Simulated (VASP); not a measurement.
# Mo in VASP: single point with PBE

Aim: the single point of Mo with PBE.

All numbers are computed with VASP 6.6.1; they aren't measurements. Logs are shortened: lines on timing, memory, paths and dates and some standing lists are left out, and cuts for length are marked.

### 1 The cell of the first run

The cell holds a sublattice, 1 atom: a = 5.393 Å, b = 5.393 Å, c = 5.393 Å, α = 60.00°, β = 60.00°, γ = 60.00°.

### 2 Single point, PBE

INCAR reads:

```
SYSTEM = Mo
PREC = Accurate ; ENCUT = 400
EDIFF = 1E-6 ; ISMEAR = 0
SIGMA = 0.1 ; LREAL = .FALSE.
LASPH = .TRUE. ; NELM = 120
ALGO = Normal ; ISIF = 2
LWAVE = .FALSE. ; LCHARG = .TRUE.
GGA = PE ; LELF = .TRUE.
LVHAR = .TRUE. ; NBANDS = 13
GGA_COMPAT = .FALSE.
```

KPOINTS reads:

```
regular mesh
0
G
  8 8 8
  0 0 0
```

POSCAR reads:

```
Mo
1.0
    0.0000000000      3.8137177120      3.8137177120
    3.8137177120      0.0000000000      3.8137177120
    3.8137177120      3.8137177120      0.0000000000
Mo
1
Direct
    0.0000000000      0.0000000000      0.0000000000
```

Potentials or basis: VASP PAW PBE potentials, release 64 (Mo_sv).

Run with:

```console
cat potpaw_PBE.64/Mo_sv/POTCAR > POTCAR
mpirun -np 1 vasp_std > vasp.out
```

OUTCAR:

```text
SYSTEM = Mo
   PREC = Accurate
   ENCUT = 400
   EDIFF = 1E-6
   ISMEAR = 0
   LREAL = .FALSE.
   LASPH = .TRUE.
   NELM = 120
   ISIF = 2
   GGA = PE

 ion  position               nearest neighbor table
   1  0.000  0.000  0.000-

  LATTYP: Found a face centered cubic cell.
 ALAT       =     7.6274354240

  Lattice vectors:

 A1 = (   0.0000000000,   3.8137177120,   3.8137177120)
 A2 = (   3.8137177120,   0.0000000000,   3.8137177120)
 A3 = (   3.8137177120,   3.8137177120,   0.0000000000)

Analysis of symmetry for initial positions (statically):
=====================================================================
 Subroutine PRICEL returns:
 Original cell was already a primitive cell.

 Routine SETGRP: Setting up the symmetry group for a
 face centered cubic supercell.

 Subroutine GETGRP returns: Found 48 space group operations
 (whereof 48 operations were pure point group operations)
 out of a pool of 48 trial point group operations.

The static configuration has the point symmetry O_h .

Analysis of symmetry for dynamics (positions and initial velocities):
=====================================================================
 Subroutine PRICEL returns:
 Original cell was already a primitive cell.

 Routine SETGRP: Setting up the symmetry group for a
 face centered cubic supercell.

 Subroutine GETGRP returns: Found 48 space group operations
 (whereof 48 operations were pure point group operations)
 out of a pool of 48 trial point group operations.

The dynamic configuration has the point symmetry O_h .

 Subroutine INISYM returns: Found 48 space group operations
 (whereof 48 operations are pure point group operations),
 and found     1 'primitive' translations

----------------------------------------------------------------------------------------

                                     Primitive cell

  volume of cell :     110.9368

  direct lattice vectors                    reciprocal lattice vectors
     0.000000000  3.813717712  3.813717712    -0.131105666  0.131105666  0.131105666
     3.813717712  0.000000000  3.813717712     0.131105666 -0.131105666  0.131105666
     3.813717712  3.813717712  0.000000000     0.131105666  0.131105666 -0.131105666

  length of vectors
     5.393411311  5.393411311  5.393411311     0.227081674  0.227081674  0.227081674

  position of ions in fractional coordinates (direct lattice)
     0.000000000  0.000000000  0.000000000

  ion indices of the primitive-cell ions
   primitive index   ion index
                 1           1

----------------------------------------------------------------------------------------

 KPOINTS: regular mesh

Automatic generation of k-mesh.
 Grid dimensions read from file:
 generate k-points for:    8    8    8

 Generating k-lattice:

  Cartesian coordinates                     Fractional coordinates (reciprocal lattice)
    -0.016388208  0.016388208  0.016388208     0.125000000  0.000000000  0.000000000
     0.016388208 -0.016388208  0.016388208     0.000000000  0.125000000  0.000000000
     0.016388208  0.016388208 -0.016388208     0.000000000  0.000000000  0.125000000

  Length of vectors
     0.028385209  0.028385209  0.028385209

  Shift w.r.t. Gamma in fractional coordinates (k-lattice)
     0.000000000  0.000000000  0.000000000

 Subroutine IBZKPT returns following result:
 ===========================================

 Found     29 irreducible k-points:

 Following reciprocal coordinates:
            Coordinates               Weight
  0.000000  0.000000  0.000000      1.000000
  0.125000  0.000000  0.000000      8.000000
  0.250000  0.000000  0.000000      8.000000
  0.375000  0.000000  0.000000      8.000000
  0.500000  0.000000  0.000000      4.000000
  0.125000  0.125000  0.000000      6.000000
[... 16 lines left out ...]
  0.500000  0.250000  0.125000     48.000000
 -0.375000  0.250000  0.125000     24.000000
 [... further k-points ...]
   k-points           NKPTS =     29   k-points in BZ     NKDIM =     29   number of bands    NBANDS=     13
   number of dos      NEDOS =    301   number of ions     NIONS =      1
   total plane-waves  NPLWV =  46656
   dimension x,y,z NGX =    36 NGY =   36 NGZ =   36
   dimension x,y,z NGXF=    72 NGYF=   72 NGZF=   72
   ions per type =               1
   NGX,Y,Z   is equivalent  to a cutoff of  11.10, 11.10, 11.10 a.u.
   NGXF,Y,Z  is equivalent  to a cutoff of  22.19, 22.19, 22.19 a.u.
 SYSTEM =  Mo
   PREC   = accura    normal or accurate (medium, high low for compatibility)
   ISTART =      0    job   : 0-new  1-cont  2-samecut
   ICHARG =      2    charge: 1-file 2-atom 10-const
   ISPIN  =      1    spin polarized calculation?
   LNONCOLLINEAR =      F non collinear calculations
   LSORBIT =      F    spin-orbit coupling
   LASPH  =      T    aspherical Exc in radial PAW
   ENCUT  =  400.0 eV  29.40 Ry    5.42 a.u.   8.80  8.80  8.80*2*pi/ulx,y,z
   NELM   =    120;   NELMIN=  2; NELMDL= -5     # of ELM steps
   EDIFF  = 0.1E-05   stopping-criterion for ELM
   LREAL  =      F    real-space projection
   EDIFFG = 0.1E-04   stopping-criterion for IOM
   NSW    =      0    number of steps for IOM
   IBRION =     -1    ionic relax: 0-MD 1-quasi-New 2-CG
   NFREE  =      0    steps in history (QN), initial steepest desc. (CG)
   ISIF   =      2    stress and relaxation
   ISYM   =      2    0-nonsym 1-usesym 2-fastsym
   POTIM  = 0.5000    time-step for ionic-motion
   TEBEG  =    0.0;   TEEND  =   0.0 temperature during run
   PSTRESS=    0.0 pullay stress
   NELECT =      14.0000    total number of electrons
   NUPDOWN=      -1.0000    fix difference up-down
   EMIN   =  10.00;   EMAX   =-10.00  energy-range for DOS
   EFERMI =   0.00;   METHOD = LEGACY
   ISMEAR =     0;   SIGMA  =   0.10  broadening in eV -4-tet -1-fermi 0-gaus
   EFERMI_NEDOS =   21; number of points for ismear=-14 and -15
   IALGO  =     38    algorithm
   IMIX   =      4    mixing-type and parameters
     AMIX     =   0.40;   BMIX     =  1.00
     AMIX_MAG =   1.60;   BMIX_MAG =  1.00
  volume/ion in A,a.u.               =     110.94       748.64
  Fermi-wavevector in a.u.,A,eV,Ry     =   0.821156  1.551760  9.174369  0.674297
  Thomas-Fermi vector in A             =   1.932265
   LORBIT       =      0    0 simple, 1 ext, 2 COOP (PROOUT), +10 PAW based schemes
   GGA     = PE    functional components
   LHFCALC =     F    Hartree Fock is set to
   AEXX    =    0.0000 exact exchange contribution
   IVDW    =     0    specifies the selected vdW correction
   LEPSILON=     F    determine dielectric tensor
   LRPA    =     F    only Hartree local field effects (RPA)
 non-spin polarized calculation
 Gauss-broadening in eV      SIGMA  =   0.10
  energy-cutoff  :      400.00
  volume of cell :      110.94
 maximum number of plane-waves:      2044
   NGX = 17   NGY = 17   NGZ = 17

 number of electron      13.9999996 magnetization

 Free energy of the ion-electron system (eV)
  ---------------------------------------------------
  ext. energy  EPLUGINS =         0.00000000
  ---------------------------------------------------
  free energy    TOTEN  =        -1.31309365 eV

  energy without entropy =       -1.17009162  energy(sigma->0) =       -1.24159264

 E-fermi :  -1.5879     XC(G=0):  -5.1869

 val. band max:       -1.5883569550   @ k =  -0.3750   0.2500   0.0000
 cond. band min:      -1.5796710411   @ k =  -0.3750   0.2500   0.1250
 fundamental gap:      0.0086859139
 Fermi energy:        -1.5878911551

 k-point     1 :       0.0000    0.0000    0.0000
  band No.  band energies     occupation
      1     -62.4196      2.00000
      2     -36.5286      2.00000
      3     -36.5286      2.00000
      4     -36.5286      2.00000
      5      -2.9413      2.00000
      6      -1.6523      1.63766
      7      -1.6523      1.63766
      8      -1.6523      1.63766
      9      -1.5451      0.54544
     10      -1.5451      0.54544
     11       4.4453      0.00000
     12       4.4453      0.00000
     13       4.4453      0.00000

 k-point     2 :       0.1250    0.0000    0.0000
  band No.  band energies     occupation
      1     -62.4196      2.00000
      2     -36.5288      2.00000
      3     -36.5288      2.00000
      4     -36.5287      2.00000
      5      -2.8242      2.00000
      6      -1.6590      1.68526
      7      -1.6392      1.53158
      8      -1.6392      1.53158
      9      -1.5470      0.56271
     10      -1.5470      0.56271
     11       3.4520      0.00000
     12       4.3311      0.00000
     13       4.3311      0.00000

 k-point     3 :       0.2500    0.0000    0.0000
  band No.  band energies     occupation
      1     -62.4196      2.00000
      2     -36.5288      2.00000
      3     -36.5287      2.00000
      4     -36.5287      2.00000
      5      -2.5004      2.00000
      6      -1.6477      1.60220
      7      -1.6284      1.43296
      8      -1.6284      1.43296
      9      -1.5283      0.39943
     10      -1.5283      0.39943
     11       1.9848      0.00000
     12       4.0889      0.00000
     13       4.0889      0.00000
[... 305 lines left out ...]
 k-point    23 :       0.5000    0.2500    0.1250
  band No.  band energies     occupation
      1     -62.4196      2.00000
      2     -36.5289      2.00000
      3     -36.5289      2.00000
      4     -36.5288      2.00000
      5      -1.9092      1.99999
      6      -1.6694      1.75096
      7      -1.6534      1.64560
      8      -1.5659      0.75575
      9      -1.4878      0.15705
     10      -1.2926      0.00003
     11       0.9595      0.00000
     12       2.3253      0.00000
     13       3.2399      0.00000

 k-point    24 :      -0.3750    0.2500    0.1250
  band No.  band energies     occupation
      1     -62.4196      2.00000
      2     -36.5289      2.00000
      3     -36.5288      2.00000
      4     -36.5287      2.00000
      5      -1.8480      1.99977
      6      -1.6787      1.80116
      7      -1.5797      0.90745
      8      -1.5725      0.82819
      9      -1.4705      0.09697
     10      -1.0538      0.00000
     11       0.4106      0.00000
     12       2.2650      0.00000
     13       3.0400      0.00000

 [... further k-points ...]

------------------------ aborting loop because EDIFF is reached ----------------------------------------

  FORCE on cell =-STRESS in cart. coord.  units (eV):
  Direction    XX          YY          ZZ          XY          YZ          ZX
  --------------------------------------------------------------------------------------
  -------------------------------------------------------------------------------------
  Total       -2.2295048     -2.2295048     -2.2295048      0.0000000      0.0000000      0.0000000
  in kB      -32.1990729    -32.1990729    -32.1990729      0.0000000      0.0000000      0.0000000
  external PRESSURE =     -32.1990729 kB  Pullay stress =       0.0000000 kB

 VOLUME and BASIS-vectors are now :
 -----------------------------------------------------------------------------
  energy-cutoff  :      400.00
  volume of cell :      110.94
      direct lattice vectors                 reciprocal lattice vectors
     0.000000000  3.813717712  3.813717712    -0.131105666  0.131105666  0.131105666
     3.813717712  0.000000000  3.813717712     0.131105666 -0.131105666  0.131105666
     3.813717712  3.813717712  0.000000000     0.131105666  0.131105666 -0.131105666

 POSITION                                       TOTAL-FORCE (eV/Angst)
 -----------------------------------------------------------------------------------
      0.00000      0.00000      0.00000        -0.000000      0.000000      0.000000
 -----------------------------------------------------------------------------------
    total drift:                               -0.000000     -0.000000      0.000000

  FREE ENERGIE OF THE ION-ELECTRON SYSTEM (eV)
  ---------------------------------------------------
  free  energy   TOTEN  =        -1.3130936501 eV

  energy  without entropy=       -1.1700916211  energy(sigma->0) =       -1.24159264
```

Run time: 39 s. Hardware: 1 thread of Intel Xeon 8259CL, shared host; peak memory 0.2 GiB.

What came out:

* Free energy: -1.3131 eV
* Pressure: -3.2 GPa
* Band gap on the k mesh: zero (band 7 reaches -1.47 eV, above the bottom of band 8 at -1.65 eV)

Levels at points of the mesh, in eV from the Fermi level:
| k point | band 3 | band 4 | band 5 | band 6 | band 7 | band 8 | band 9 | band 10 | band 11 | band 12 |
| --- | --- | --- | --- | --- | --- | --- | --- | --- | --- | --- |
| (0.00, 0.00, 0.00) | -34.94 | -34.94 | -1.35 | -0.06 | -0.06 | -0.06 | 0.04 | 0.04 | 6.03 | 6.03 |
| (0.50, 0.00, 0.00) | -34.94 | -34.94 | -0.45 | -0.06 | -0.06 | 0.13 | 0.13 | 0.49 | 1.56 | 5.38 |
| (0.50, 0.50, 0.00) | -34.94 | -34.94 | -0.27 | -0.21 | 0.12 | 0.15 | 0.15 | 0.78 | 1.94 | 4.07 |
